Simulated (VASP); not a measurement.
# Sn8HO16 (a cell with a defect) in VASP: further runs

Sn8HO16 (a cell with a defect) is run at these levels: PBE+D3(BJ); tasks: single point.

All numbers are computed with VASP 6.6.1; they aren't measurements. Logs are shortened: lines on timing, memory, paths and dates and some standing lists are left out, and cuts for length are marked.

**1. The cell of the first run**

The cell holds a defect, 25 atoms: a = 6.738 Å, b = 6.738 Å, c = 6.415 Å, α = 90.00°, β = 90.00°, γ = 90.00°.

**2. Single point, PBE+D3(BJ)**

File INCAR:

```
PREC = Accurate ; ENCUT = 520
EDIFF = 1E-6 ; ISMEAR = -1
SIGMA = 0.05 ; LREAL = Auto
LASPH = True ; NELM = 100
ALGO = Normal ; ISIF = 2
LWAVE = False ; LCHARG = True
GGA = PE ; IVDW = 12
LELF = True ; LVHAR = True
NBANDS = 122 ; NELECT = 208.0
```

File KPOINTS:

```
regular mesh
0
Gamma
  2 2 2
```

File POSCAR:

```
Sn8HO16
1.0
   -4.7648180000     -4.7648180000      0.0000000000
    4.7648180000     -4.7648180000      0.0000000000
    0.0000000000      0.0000000000      6.4150000000
Sn O H
8 16 1
Direct
    0.0227076879      0.5081321049      0.2601435698
    0.4878296506      0.5004756740     -0.0053066251
    0.0013392956      0.4946884645      0.7444503507
    0.5100816023      0.4966189684      0.4957569758
    0.4932306963     -0.0023049149      0.2434650039
   -0.0022494039     -0.0098522126     -0.0109792673
    0.4948919350     -0.0014697308      0.7430548714
   -0.0091564882      0.0029913000      0.4913527670
   -0.0148173550      0.1990138973      0.2343867498
   -0.0112086128      0.8058704446      0.2438508184
    0.1867441736      0.5117853400     -0.0051586906
    0.8028421023      0.4552460346      0.0148829306
   -0.0000837388      0.1914201130      0.7445780203
   -0.0172288847      0.7980305858      0.7417488698
    0.2045421252      0.5020288288      0.5064924396
    0.8134047303      0.4912656685      0.4941597818
    0.5025833096      0.6910310110      0.2442240062
    0.4865080891      0.3049746076      0.2434727981
    0.6908103311      0.0070068783     -0.0054453624
    0.3006792704     -0.0082448060     -0.0075971941
    0.5163217147      0.6914983951      0.7478191738
    0.4975314902      0.3052660144      0.7475610288
    0.6869715695      0.0049788890      0.4924913484
    0.2966670500     -0.0049136189      0.4931387373
    0.8125764720      0.3143358256      0.0714732658
```

Potentials or basis: VASP PAW PBE potentials, release 64 (Sn_d, O, H).

The run is started by

```sh
> cat potpaw_PBE.64/Sn_d/POTCAR potpaw_PBE.64/O/POTCAR potpaw_PBE.64/H/POTCAR > POTCAR
> mpirun -np 1 vasp_std > vasp.out
```

OUTCAR:

```text
PREC = Accurate
   ENCUT = 520
   EDIFF = 1E-6
   ISMEAR = -1
   LREAL = Auto
   LASPH = True
   NELM = 100
   ISIF = 2
   GGA = PE
   IVDW = 12
   NELECT = 208.0
 IVDW          = 12

 ion  position               nearest neighbor table
   1  0.023  0.508  0.260-  15 2.00  10 2.02  11 2.03  16 2.06   9 2.10  12 2.19  25 2.27   3 3.11
                             3 3.31   2 3.57   4 3.62   8 3.66   6 3.69   8 3.72
   2  0.488  0.500  0.995-  11 2.03  21 2.05  17 2.05  22 2.06  18 2.07  12 2.15   4 3.20   4 3.22
                             1 3.57   3 3.65   5 3.71   7 3.72   5 3.75   7 3.75
   3  0.001  0.495  0.744-  11 2.04  13 2.04  16 2.05  14 2.05  15 2.05  12 2.21   1 3.11   1 3.31
                             2 3.65   4 3.67   6 3.69   8 3.69   6 3.74
   4  0.510  0.497  0.496-  16 2.04  15 2.06  22 2.07  18 2.08  17 2.08  21 2.08   2 3.20   2 3.22
                             1 3.62   3 3.67   7 3.71   5 3.73   7 3.74   5 3.75
   5  0.493  0.998  0.243-  23 2.06  17 2.07  20 2.07  18 2.07  24 2.08  19 2.08   7 3.20   7 3.21
                             8 3.71   2 3.71   6 3.72   4 3.73   8 3.74   2 3.75   4 3.75
   6  0.998  0.990  0.989-  20 2.04  14 2.05  10 2.05  19 2.07  13 2.07   9 2.11   8 3.19   8 3.22
                             1 3.69   3 3.69   7 3.70   5 3.72   7 3.74   3 3.74
   7  0.495  0.999  0.743-  23 2.06  22 2.07  20 2.07  21 2.07  19 2.09  24 2.09   5 3.20   5 3.21
                             6 3.70   8 3.71   4 3.71   2 3.72   4 3.74   6 3.74   2 3.75
   8  0.991  0.003  0.491-  23 2.05  24 2.06  13 2.06  10 2.07   9 2.11  14 2.12   6 3.19   6 3.22
                             1 3.66   3 3.69   5 3.71   7 3.71   1 3.72   5 3.74
   9  0.985  0.199  0.234-   1 2.10   8 2.11   6 2.11
  10  0.989  0.806  0.244-   1 2.02   6 2.05   8 2.07
  11  0.187  0.512  0.995-   1 2.03   2 2.03   3 2.04
  12  0.803  0.455  0.015-  25 1.02   2 2.15   1 2.19   3 2.21
  13  1.000  0.191  0.745-   3 2.04   8 2.06   6 2.07
  14  0.983  0.798  0.742-   3 2.05   6 2.05   8 2.12
  15  0.205  0.502  0.506-   1 2.00   3 2.05   4 2.06
  16  0.813  0.491  0.494-   4 2.04   3 2.05   1 2.06
  17  0.503  0.691  0.244-   2 2.05   5 2.07   4 2.08
  18  0.487  0.305  0.243-   2 2.07   5 2.07   4 2.08
  19  0.691  0.007  0.995-   6 2.07   5 2.08   7 2.09
  20  0.301  0.992  0.992-   6 2.04   7 2.07   5 2.07
  21  0.516  0.691  0.748-   2 2.05   7 2.07   4 2.08
  22  0.498  0.305  0.748-   2 2.06   7 2.07   4 2.07
  23  0.687  0.005  0.492-   8 2.05   5 2.06   7 2.06
  24  0.297  0.995  0.493-   8 2.06   5 2.08   7 2.09
  25  0.813  0.314  0.071-  12 1.02   1 2.27

  LATTYP: Found a simple tetragonal cell.
 ALAT       =     6.7384702378
 C/A-ratio  =     0.9519964879

  Lattice vectors:

 A1 = (  -4.7648180000,  -4.7648180000,   0.0000000000)
 A2 = (   4.7648180000,  -4.7648180000,   0.0000000000)
 A3 = (   0.0000000000,   0.0000000000,   6.4150000000)

Analysis of symmetry for initial positions (statically):
=====================================================================
 Subroutine PRICEL returns:
 Original cell was already a primitive cell.

 Routine SETGRP: Setting up the symmetry group for a
 simple tetragonal supercell.

 Subroutine GETGRP returns: Found  1 space group operations
 (whereof  1 operations were pure point group operations)
 out of a pool of 16 trial point group operations.

The static configuration has the point symmetry C_1 .

Analysis of symmetry for dynamics (positions and initial velocities):
=====================================================================
 Subroutine PRICEL returns:
 Original cell was already a primitive cell.

 Routine SETGRP: Setting up the symmetry group for a
 simple tetragonal supercell.

 Subroutine GETGRP returns: Found  1 space group operations
 (whereof  1 operations were pure point group operations)
 out of a pool of 16 trial point group operations.

The dynamic configuration has the point symmetry C_1 .

 Subroutine INISYM returns: Found  1 space group operations
 (whereof  1 operations are pure point group operations),
 and found     1 'primitive' translations

----------------------------------------------------------------------------------------

                                     Primitive cell

  volume of cell :     291.2858

[... 61 lines left out ...]
                25          25

----------------------------------------------------------------------------------------

 KPOINTS: regular mesh

Automatic generation of k-mesh.
 Grid dimensions read from file:
 generate k-points for:    2    2    2

 Generating k-lattice:

  Cartesian coordinates                     Fractional coordinates (reciprocal lattice)
    -0.052467901 -0.052467901  0.000000000     0.500000000  0.000000000  0.000000000
     0.052467901 -0.052467901  0.000000000     0.000000000  0.500000000  0.000000000
     0.000000000  0.000000000  0.077942323     0.000000000  0.000000000  0.500000000

  Length of vectors
     0.074200817  0.074200817  0.077942323

  Shift w.r.t. Gamma in fractional coordinates (k-lattice)
     0.000000000  0.000000000  0.000000000

 Subroutine IBZKPT returns following result:
 ===========================================

 Found      8 irreducible k-points:

 Following reciprocal coordinates:
            Coordinates               Weight
  0.000000  0.000000  0.000000      1.000000
  0.500000  0.000000  0.000000      1.000000
  0.000000  0.500000  0.000000      1.000000
  0.500000  0.500000  0.000000      1.000000
  0.000000  0.000000  0.500000      1.000000
  0.500000  0.000000  0.500000      1.000000
  0.000000  0.500000  0.500000      1.000000
  0.500000  0.500000  0.500000      1.000000
   k-points           NKPTS =      8   k-points in BZ     NKDIM =      8   number of bands    NBANDS=    122
   number of dos      NEDOS =    301   number of ions     NIONS =     25
   total plane-waves  NPLWV = 120000
   dimension x,y,z NGX =    50 NGY =   50 NGZ =   48
   dimension x,y,z NGXF=   100 NGYF=  100 NGZF=   96
   ions per type =               8  16   1
   NGX,Y,Z   is equivalent  to a cutoff of  12.34, 12.34, 12.44 a.u.
   NGXF,Y,Z  is equivalent  to a cutoff of  24.67, 24.67, 24.88 a.u.
 SYSTEM =  unknown system
   PREC   = accura    normal or accurate (medium, high low for compatibility)
   ISTART =      0    job   : 0-new  1-cont  2-samecut
   ICHARG =      2    charge: 1-file 2-atom 10-const
   ISPIN  =      1    spin polarized calculation?
   LNONCOLLINEAR =      F non collinear calculations
   LSORBIT =      F    spin-orbit coupling
   LASPH  =      T    aspherical Exc in radial PAW
   ENCUT  =  520.0 eV  38.22 Ry    6.18 a.u.  12.53 12.53 11.93*2*pi/ulx,y,z
   NELM   =    100;   NELMIN=  2; NELMDL= -5     # of ELM steps
   EDIFF  = 0.1E-05   stopping-criterion for ELM
   LREAL  =      T    real-space projection
   EDIFFG = 0.1E-04   stopping-criterion for IOM
   NSW    =      0    number of steps for IOM
   IBRION =     -1    ionic relax: 0-MD 1-quasi-New 2-CG
   NFREE  =      0    steps in history (QN), initial steepest desc. (CG)
   ISIF   =      2    stress and relaxation
   ISYM   =      2    0-nonsym 1-usesym 2-fastsym
   POTIM  = 0.5000    time-step for ionic-motion
   TEBEG  =    0.0;   TEEND  =   0.0 temperature during run
   PSTRESS=    0.0 pullay stress
   NELECT =     208.0000    total number of electrons
   NUPDOWN=      -1.0000    fix difference up-down
   EMIN   =  10.00;   EMAX   =-10.00  energy-range for DOS
   EFERMI =   0.00;   METHOD = LEGACY
   ISMEAR =    -1;   SIGMA  =   0.05  broadening in eV -4-tet -1-fermi 0-gaus
   EFERMI_NEDOS =   21; number of points for ismear=-14 and -15
   IALGO  =     38    algorithm
   IMIX   =      4    mixing-type and parameters
     AMIX     =   0.40;   BMIX     =  1.00
     AMIX_MAG =   1.60;   BMIX_MAG =  1.00
  volume/ion in A,a.u.               =      11.65        78.63
  Fermi-wavevector in a.u.,A,eV,Ry     =   1.463265  2.765169 29.132020  2.141143
  Thomas-Fermi vector in A             =   2.579380
   LORBIT       =      0    0 simple, 1 ext, 2 COOP (PROOUT), +10 PAW based schemes
   GGA     = PE    functional components
   LHFCALC =     F    Hartree Fock is set to
   AEXX    =    0.0000 exact exchange contribution
   IVDW    =    12    specifies the selected vdW correction
   LEPSILON=     F    determine dielectric tensor
   LRPA    =     F    only Hartree local field effects (RPA)
 non-spin polarized calculation
  energy-cutoff  :      520.00
  volume of cell :      291.29
 maximum number of plane-waves:      7860
   NGX = 25   NGY = 25   NGZ = 23

 number of electron     208.0000049 magnetization

 Free energy of the ion-electron system (eV)
  ---------------------------------------------------
  ext. energy  EPLUGINS =         0.00000000
  ---------------------------------------------------
  free energy    TOTEN  =      -159.69250863 eV

  energy without entropy =     -159.69250060  energy(sigma->0) =     -159.69250462

 E-fermi :   6.4787     XC(G=0): -11.1627

 val. band max:        5.9540616468   @ k =   0.0000   0.0000   0.0000
 cond. band min:       7.0029879374   @ k =   0.0000   0.0000   0.0000
 fundamental gap:      1.0489262905
 Fermi energy:         6.4786675080

 k-point     1 :       0.0000    0.0000    0.0000
  band No.  band energies     occupation
      1     -15.2239      2.00000
      2     -15.1545      2.00000
      3     -14.8253      2.00000
      4     -14.7472      2.00000
      5     -14.7422      2.00000
      6     -14.7048      2.00000
[... 941 lines left out ...]
    115      14.4674      0.00000
    116      14.5392      0.00000
 [bands above 116 left out]

------------------------ aborting loop because EDIFF is reached ----------------------------------------

 Edisp (eV)   -5.40169

 E8    (eV) :    -2.1566

  FORCE on cell =-STRESS in cart. coord.  units (eV):
  Direction    XX          YY          ZZ          XY          YZ          ZX
  --------------------------------------------------------------------------------------
  -------------------------------------------------------------------------------------
  Total      -2.74825    -4.11814    -0.30362     2.90052    -1.38162     0.84437
  in kB     -15.11637   -22.65128    -1.67002    15.95390    -7.59939     4.64434
  external pressure =      -13.15 kB  Pullay stress =        0.00 kB

 VOLUME and BASIS-vectors are now :
 -----------------------------------------------------------------------------
  energy-cutoff  :      520.00
  volume of cell :      291.29
      direct lattice vectors                 reciprocal lattice vectors
    -4.764818000 -4.764818000  0.000000000    -0.104935802 -0.104935802  0.000000000
     4.764818000 -4.764818000  0.000000000     0.104935802 -0.104935802  0.000000000
     0.000000000  0.000000000  6.415000000     0.000000000  0.000000000  0.155884645

 POSITION                                       TOTAL-FORCE (eV/Angst)
 -----------------------------------------------------------------------------------
      2.31296     -2.52935      1.66882        -0.090190      0.098376      0.031157
      0.06026     -4.70910      6.38096         0.099807      0.053964      0.006619
      2.35072     -2.36348      4.77565        -0.022508     -0.045975     -0.031447
     -0.06415     -4.79674      3.18028         0.006284     -0.014072      0.013170
      2.40368     -7.10399      1.56183         0.002589     -0.016195      0.016315
     -0.03623     -9.47197      6.34457        -0.007628     -0.042073      0.092609
[... 17 lines left out ...]
      3.32784     -6.15497      3.16348        -0.045835      0.018628      0.040183
     -2.37403     -5.36953      0.45850         0.388446      0.177044     -0.501604
 -----------------------------------------------------------------------------------
    total drift:                                0.002798     -0.036883     -0.002424

  FREE ENERGIE OF THE ION-ELECTRON SYSTEM (eV)
  ---------------------------------------------------
  free  energy   TOTEN  =      -165.0941997090 eV

  energy  without entropy=     -165.0941916770  energy(sigma->0) =     -165.09419569
```

Run time: 6.7 min. Hardware: 1 thread of Intel Xeon Platinum 8259CL at 2.50GHz (Skylake/Cascade Lake), shared host; peak memory 0.44 GiB.

What came out:

| Property | Result |
| --- | --- |
| Free energy | -165.0942 eV |
| Largest force | 0.659 eV/Å |
| Dispersion energy per atom | -0.216 eV |

Forces on the atoms (eV/Å):
```
Sn  -0.090  0.098  0.031
Sn   0.100  0.054  0.007
Sn  -0.023 -0.046 -0.031
Sn   0.006 -0.014  0.013
Sn   0.003 -0.016  0.016
Sn  -0.008 -0.042  0.093
Sn  -0.016 -0.030  0.009
Sn  -0.041 -0.020  0.011
O   -0.226 -0.124  0.163
O   -0.066  0.086  0.009
O    0.030  0.044  0.001
O    0.076  0.005 -0.051
O    0.009 -0.016  0.047
O    0.004  0.021  0.047
O   -0.036 -0.074  0.014
O    0.009  0.036  0.012
O   -0.014 -0.034 -0.006
O   -0.010 -0.009 -0.011
O    0.026 -0.082  0.029
O   -0.040  0.010  0.011
O   -0.012 -0.034  0.013
O   -0.006  0.013  0.020
O   -0.019 -0.025  0.016
O   -0.046  0.019  0.040
H    0.388  0.177 -0.502
```

Caveat: the k points lie up to 0.49 Å⁻¹ apart; the cell carries a net charge on a neutralising background, which shifts energy and pressure; the cell is charged against a uniform background, so pressure and absolute levels hang on convention; spin-orbit coupling is left out, which moves the levels of the heavy elements.

[end of part 1 of 2]
